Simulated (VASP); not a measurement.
Input of a VASP 6.6.1 run:

INCAR

```
ALGO = Normal
EDIFF = 1E-6
ENCUT = 600
GGA = PE
GGA_COMPAT = F
ISIF = 2
ISMEAR = 0
ISYM = 0
LASPH = T
LCHARG = T
LELF = T
LREAL = F
LVHAR = T
LWAVE = F
NBANDS = 15
NELM = 120
PREC = Accurate
SIGMA = 0.01
```

The input KPOINTS:

```
Automatic mesh
0
Gamma
  3 3 3
  0.5 0.5 0.5
```

POSCAR

```
YN
1.0
    0.0000000000      2.6479930000      2.6479930000
    2.6479930000      0.0000000000      2.6479930000
    2.6479930000      2.6479930000      0.0000000000
Y N
1 1
Direct
    0.0000000000      0.0000000000      0.0000000000
    0.7500000000      0.7500000000      0.7500000000
```

Potentials or basis: VASP PAW PBE potentials, release 64 (Y_sv, N).

Launch:

```sh
$ cat potpaw_PBE.64/Y_sv/POTCAR potpaw_PBE.64/N/POTCAR > POTCAR
$ mpirun -np 1 vasp_std > vasp.out
```

Question: Predict the band gap on the k mesh.

Answer: 2.75 eV (least direct gap 2.76 eV).

Question: What does it give for the pressure?

Answer: -1.3 GPa.

Caveat: the k points lie up to 0.68 Å⁻¹ apart; a shifted mesh leaves out Γ, where band edges can lie. A k mesh can miss the band edges.

The PBE single point behind this (2 atoms in its input) took 33 s (wall time) on one MPI rank of Intel Xeon Platinum 8488C (Sapphire Rapids). The host was shared with other jobs.
